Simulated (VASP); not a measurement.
# Cl (P6_3/mmc) in VASP: further runs

Runs on Cl. Level: PBEsol. Tasks: relaxation of cell and atoms, single point.

All numbers are computed with VASP 6.6.1; they aren't measurements. Logs are shortened: lines on timing, memory, paths and dates and some standing lists are left out, and cuts for length are marked.

## 1. The cell of the first run

It takes space group P6_3/mmc (No. 194, hexagonal). The conventional cell has a = 4.021 Å, b = 4.021 Å, c = 8.808 Å, α = 90.00°, β = 90.00°, γ = 120.00°. Cl (site symmetry 3m) has 1 Cl at 2.00 Å within 2.7 Å.

## 2. Relaxation of cell and atoms, PBEsol

INCAR

```
SYSTEM = Cl
PREC = Accurate ; ENCUT = 500
EDIFF = 1E-7 ; ISMEAR = 0
SIGMA = 0.02 ; LREAL = .False.
LASPH = .True. ; NELM = 120
ALGO = Normal ; ISIF = 3
LWAVE = .False. ; LCHARG = .False.
GGA = PS ; IBRION = 2
NSW = 100 ; EDIFFG = -0.01
GGA_COMPAT = .False. ; NELMIN = 4
```

KPOINTS

```
Automatic mesh
0
Gamma
  9 9 4
  0 0 0
```

POSCAR

```
Cl
1.0
    4.0211986744      0.0000000000      0.0000000000
   -2.0105993372      3.4824602057      0.0000000000
    0.0000000000      0.0000000000      8.8082955640
Cl
4
Direct
    0.3333333333      0.6666666667      0.3637534103
    0.6666666667      0.3333333333      0.8637534103
    0.6666666667      0.3333333333      0.6362465897
    0.3333333333      0.6666666667      0.1362465897
```

Potentials or basis: VASP PAW PBE potentials, release 64 (Cl).

Launch:

```bash
> cat potpaw_PBE.64/Cl/POTCAR > POTCAR
> mpirun -np 1 vasp_std > vasp.out
```

OUTCAR:

```text
SYSTEM = Cl
   PREC = Accurate
   ENCUT = 500
   EDIFF = 1E-7
   ISMEAR = 0
   LREAL = .False.
   LASPH = .True.
   NELM = 120
   ISIF = 3
   GGA = PS
   IBRION = 2
   NSW = 100
   EDIFFG = -0.01
   NELMIN = 4

 ion  position               nearest neighbor table
   1  0.333  0.667  0.364-   4 2.00
   2  0.667  0.333  0.864-   3 2.00
   3  0.667  0.333  0.636-   2 2.00
   4  0.333  0.667  0.136-   1 2.00

  LATTYP: Found a hexagonal cell.
 ALAT       =     4.0211986744
 C/A-ratio  =     2.1904651516

  Lattice vectors:

 A1 = (   4.0211986744,   0.0000000000,   0.0000000000)
 A2 = (  -2.0105993372,   3.4824602057,   0.0000000000)
 A3 = (   0.0000000000,   0.0000000000,   8.8082955640)

Analysis of symmetry for initial positions (statically):
=====================================================================
 Subroutine PRICEL returns:
 Original cell was already a primitive cell.

 Routine SETGRP: Setting up the symmetry group for a
 hexagonal supercell.

 Subroutine GETGRP returns: Found 24 space group operations
 (whereof 12 operations were pure point group operations)
 out of a pool of 24 trial point group operations.

The static configuration has the point symmetry D_3d.
 The point group associated with its full space group is D_6h.

Analysis of symmetry for dynamics (positions and initial velocities):
=====================================================================
 Subroutine PRICEL returns:
 Original cell was already a primitive cell.

 Routine SETGRP: Setting up the symmetry group for a
 hexagonal supercell.

 Subroutine GETGRP returns: Found 24 space group operations
 (whereof 12 operations were pure point group operations)
 out of a pool of 24 trial point group operations.

The dynamic configuration has the point symmetry D_3d.
 The point group associated with its full space group is D_6h.

 Subroutine INISYM returns: Found 24 space group operations
 (whereof 12 operations are pure point group operations),
 and found     1 'primitive' translations

----------------------------------------------------------------------------------------

                                     Primitive cell

  volume of cell :     123.3484

  direct lattice vectors                    reciprocal lattice vectors
     4.021198674  0.000000000  0.000000000     0.248682067  0.143576659  0.000000000
[... 100 lines left out ...]
   PSTRESS=    0.0 pullay stress
   NELECT =      28.0000    total number of electrons
   NUPDOWN=      -1.0000    fix difference up-down
   EMIN   =  10.00;   EMAX   =-10.00  energy-range for DOS
   EFERMI =   0.00;   METHOD = LEGACY
   ISMEAR =     0;   SIGMA  =   0.02  broadening in eV -4-tet -1-fermi 0-gaus
   EFERMI_NEDOS =   21; number of points for ismear=-14 and -15
   IALGO  =     38    algorithm
   IMIX   =      4    mixing-type and parameters
     AMIX     =   0.40;   BMIX     =  1.00
     AMIX_MAG =   1.60;   BMIX_MAG =  1.00
  volume/ion in A,a.u.               =      30.84       208.10
  Fermi-wavevector in a.u.,A,eV,Ry     =   0.998657  1.887188 13.569303  0.997316
  Thomas-Fermi vector in A             =   2.130895
   LORBIT       =      0    0 simple, 1 ext, 2 COOP (PROOUT), +10 PAW based schemes
   GGA     = PS    functional components
   LHFCALC =     F    Hartree Fock is set to
   AEXX    =    0.0000 exact exchange contribution
   IVDW    =     0    specifies the selected vdW correction
   LEPSILON=     F    determine dielectric tensor
   LRPA    =     F    only Hartree local field effects (RPA)
 conjugate gradient relaxation of ions
 non-spin polarized calculation
 Gauss-broadening in eV      SIGMA  =   0.02
  energy-cutoff  :      500.00
  volume of cell :      123.35
 maximum number of plane-waves:      3164
 NGX is ok and might be reduce to    30

--------------------------------------- Ionic step        1  -------------------------------------------

 number of electron      27.9999991 magnetization

 Free energy of the ion-electron system (eV)
  ---------------------------------------------------
  ext. energy  EPLUGINS =         0.00000000
  ---------------------------------------------------
  free energy    TOTEN  =        -7.88451091 eV

  energy without entropy =       -7.88451091  energy(sigma->0) =       -7.88451091

------------------------ aborting loop because EDIFF is reached ----------------------------------------

  FORCE on cell =-STRESS in cart. coord.  units (eV):
  Direction    XX          YY          ZZ          XY          YZ          ZX
  --------------------------------------------------------------------------------------
  -------------------------------------------------------------------------------------
  Total       -0.0397490     -0.0397490     -0.6463470      0.0000000     -0.0000000      0.0000000
  in kB       -0.5163008     -0.5163008     -8.3954259      0.0000000     -0.0000000      0.0000000
  external PRESSURE =      -3.1426758 kB  Pullay stress =       0.0000000 kB
[... 63 lines left out ...]
--------------------------------------- Ionic step        3  -------------------------------------------

 number of electron      27.9999991 magnetization

 Free energy of the ion-electron system (eV)
  ---------------------------------------------------
  ext. energy  EPLUGINS =         0.00000000
  ---------------------------------------------------
  free energy    TOTEN  =        -7.88598218 eV

  energy without entropy =       -7.88598218  energy(sigma->0) =       -7.88598218

 E-fermi :  -0.5270     XC(G=0):  -7.5820

 val. band max:       -0.6287894792   @ k =   0.2222   0.0000   0.0000
 cond. band min:       1.0493018244   @ k =   0.0000   0.0000   0.0000
 fundamental gap:      1.6780913036
 Fermi energy:        -0.5269895630

 k-point     1 :       0.0000    0.0000    0.0000
  band No.  band energies     occupation
      1     -17.6742      2.00000
      2     -17.4627      2.00000
      3     -13.7034      2.00000
      4     -12.9621      2.00000
      5      -6.7531      2.00000
      6      -5.2423      2.00000
[... 481 lines left out ...]
      5      -6.0297      2.00000
      6      -6.0297      2.00000
[... 10 lines left out ...]
     17       7.8967      0.00000
     18       8.9554      0.00000

 [... further k-points ...]

------------------------ aborting loop because EDIFF is reached ----------------------------------------

  FORCE on cell =-STRESS in cart. coord.  units (eV):
  Direction    XX          YY          ZZ          XY          YZ          ZX
  --------------------------------------------------------------------------------------
  -------------------------------------------------------------------------------------
  Total       -0.0291405     -0.0291405      0.0274764      0.0000000     -0.0000000      0.0000000
  in kB       -0.3794682     -0.3794682      0.3577979      0.0000000     -0.0000000      0.0000000
  external PRESSURE =      -0.1337128 kB  Pullay stress =       0.0000000 kB
[... 19 lines left out ...]
  FREE ENERGIE OF THE ION-ELECTRON SYSTEM (eV)
  ---------------------------------------------------
  free  energy   TOTEN  =        -7.8859821846 eV

  energy  without entropy=       -7.8859821846  energy(sigma->0) =       -7.88598218

 reached required accuracy - stopping structural energy minimisation
```

It took 2.5 min on 1 thread of Oxide Virtual Turin-like, shared host; peak memory 0.21 GiB.

What came out:

```yaml
Free_energy: -7.8860 eV
Relaxed_volume: 30.76 Å³/atom
Relaxed_cell: a = 4.021 Å, b = 4.021 Å, c = 8.788 Å, α = 90.00°, β = 90.00°, γ = 120.00°
Space_group_after_relaxing_to_0.1_Å: P6_3/mmc (No. 194)
Energy_gained_by_relaxing: 0.4 meV/atom
Ionic_steps: 3
Pressure_after_relaxing: 0.0 GPa
Largest_force_after_relaxing: 0.009 eV/Å
Band_gap_on_the_k_mesh: 1.68 eV (least direct gap 1.70 eV)
```

Forces on the atoms (eV/Å):
```
Cl   0.000  0.000 -0.009
Cl   0.000  0.000 -0.009
Cl   0.000  0.000  0.009
Cl   0.000  0.000  0.009
```

Step by step:
| step | energy change (eV) | largest force (eV/Å) | pressure (GPa) | volume (Å³) |
| --- | --- | --- | --- | --- |
| 1 | 0.0000 | 0.1616 | -0.31 | 123.35 |
| 2 | 0.0078 | 0.4037 | 0.78 | 122.27 |
| 3 | -0.0015 | 0.0087 | -0.01 | 123.04 |

Final structure:
```cif
data_structure
_symmetry_space_group_name_H-M 'P 1'
_symmetry_Int_Tables_number 1
_cell_length_a 4.0206
_cell_length_b 4.0206
_cell_length_c 8.7884
_cell_angle_alpha 90.000
_cell_angle_beta 90.000
_cell_angle_gamma 120.000
_cell_volume 123.04
loop_
_atom_site_label
_atom_site_type_symbol
_atom_site_fract_x
_atom_site_fract_y
_atom_site_fract_z
_atom_site_occupancy
Cl1 Cl 0.33333 0.66667 0.36350 1
Cl2 Cl 0.66667 0.33333 0.86350 1
Cl3 Cl 0.66667 0.33333 0.63650 1
Cl4 Cl 0.33333 0.66667 0.13650 1
```

Caveat: this functional lacks dispersion, which holds the molecules together, so the pressure and a relaxed volume are unreliable; the PAW data sets were made with another functional, which shifts forces and pressure a little.

[end of part 1 of 2]
